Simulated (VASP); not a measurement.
Here is a VASP 6.6.1 calculation.

Contents of INCAR:

```
SYSTEM = TiB
ALGO     = Normal         ! electronic algorithm
EDIFF    = 1E-8           ! SCF threshold, eV
ENCUT    = 600            ! plane-wave cutoff, eV
GGA      = CA             ! functional
IBRION   = 6              ! ionic algorithm
ISIF     = 3              ! what is computed and relaxed
ISMEAR   = -1             ! smearing method
LASPH    = .True.         ! aspherical terms in the spheres
LCHARG   = .False.        ! write CHGCAR
LREAL    = .False.        ! projectors in reciprocal space
LWAVE    = .False.        ! write WAVECAR
NBANDS   = 14             ! bands
NELM     = 60             ! most SCF steps
NFREE    = 2            
NSW      = 1              ! ionic steps
POTIM    = 0.015          ! step
PREC     = Accurate       ! precision mode
SIGMA    = 0.15           ! smearing width, eV
```

File KPOINTS:

```
k-points
0
Gamma
  16 16 16
  0 0 0
```

POSCAR

```
TiB
1.0
    0.0000000000      2.3446963606      2.3446963606
    2.3446963606      0.0000000000      2.3446963606
    2.3446963606      2.3446963606      0.0000000000
Ti B
1 1
Direct
    0.7500000000      0.7500000000      0.7500000000
    0.0000000000      0.0000000000      0.0000000000
```

Potentials or basis: VASP PAW LDA potentials, release 64 (Ti_sv, B).

Run with:

```console
$ cat potpaw_LDA.64/Ti_sv/POTCAR potpaw_LDA.64/B/POTCAR > POTCAR
$ mpirun -np 1 vasp_std > vasp.out
```

Predict the elastic constants C11, C12, C44.

118, 187, -18 GPa.

Estimate the Voigt bulk modulus.

164 GPa.

Predict the highest phonon frequency at Γ.

619 cm⁻¹.

Clamped-ion elastic tensor (GPa):
```
118 187 187   0   0   0
187 118 187   0   0   0
187 187 118   0   0   0
  0   0   0 106   0   0
  0   0   0   0 106   0
  0   0   0   0   0 106
```

Note on the elastic constants: the cell is under a pressure of 15.2 GPa, the mean of the first three numbers on OUTCAR's first "in kB" line. By convention, VASP's IBRION = 6 tables give the curvature of the energy in logarithmic strain, while the moduli and stability follow from the slopes of stress against strain. In a stressed cell the two differ by the pressure in the nine constants of the upper-left block (C11, C12, …, C33). So 15.2 GPa was added to those nine, and the others, such as C44, are unchanged. That makes C11 118 GPa in place of 103, and the Voigt bulk modulus 164 GPa in place of 149.

Caveat: the cell is under stress, which shifts elastic constants; the elastic tensor has a negative eigenvalue, so either the cell is unstable as it stands or the mesh is too thin.

Run time: the LDA elastic-constant run behind this (2 atoms in its input) took 32 min of wall time on one MPI rank of Intel Xeon 6975P-C (Granite Rapids). The host was shared with other jobs, which can slow a run.
